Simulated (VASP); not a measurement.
**DyO2: single point with PBE**

The system is DyO2.

```
Dy O
1.0
     3.56685    0.00000    0.00000
    -1.78343    3.08898    0.00000
     0.00000    0.00000    4.26432
Dy O
1 2
Direct
  0.00000 0.00000 0.00000
  0.33333 0.66667 0.22514
  0.66667 0.33333 0.77486
```

The cell was generated, and may not be a known phase.

```yaml
Program: VASP 6.6.1
Task: single point
Functional: PBE
Potentials_or_basis: VASP PAW PBE potentials, release 64 (Dy, O)
Cutoff: 800 eV
k_mesh: 18 × 18 × 12
Occupations: gaussian, width 0.1 eV
Spin: no spin polarisation
```

The pressure is -8.9 GPa and the largest force is 0.825 eV/Å. The band gap on the k mesh is zero (bands 16 and 17 overlap by 0.03 eV).

Forces in eV/Å, atoms in the order of the input:
```
Dy   0.000  0.000  0.000
O    0.000  0.000 -0.825
O    0.000  0.000  0.825
```

Stress tensor (GPa, compression positive):
```
-11.89   0.00   0.00
  0.00 -11.89   0.00
  0.00   0.00  -2.98
```

Levels at points of the mesh, in eV from the Fermi level:
| k point | band 12 | band 13 | band 14 | band 15 | band 16 | band 17 | band 18 | band 19 | band 20 | band 21 |
| --- | --- | --- | --- | --- | --- | --- | --- | --- | --- | --- |
| (0.00, 0.00, 0.00) | -1.14 | -0.21 | -0.16 | -0.16 | -0.05 | 0.60 | 0.60 | 0.64 | 4.75 | 6.86 |
| (0.50, 0.00, 0.00) | -1.54 | -0.30 | -0.23 | -0.14 | -0.05 | 0.10 | 0.17 | 0.38 | 5.06 | 6.18 |
| (0.00, 0.00, 0.50) | -1.61 | -0.21 | -0.15 | -0.15 | -0.08 | 0.30 | 0.53 | 0.53 | 6.42 | 6.42 |
| (0.50, 0.00, 0.50) | -1.05 | -0.30 | -0.21 | -0.13 | -0.11 | -0.01 | 0.26 | 0.57 | 6.41 | 7.64 |

Wall time 14 min on 4 MPI ranks on Intel(R) Xeon(R) Platinum 8488C (Sapphire Rapids), on a shared host, peak memory 1.6 GiB a rank.

Caveat: the stress differs along the axes, from -12 to -3 GPa; spin-orbit coupling is left out, which moves the levels of the heavy elements; the run has no spin polarisation; semilocal functionals describe open f shells poorly, which spoils levels, moments and volumes. Spin polarisation is off, so any magnetic state and its effect on volume and gap are missing.
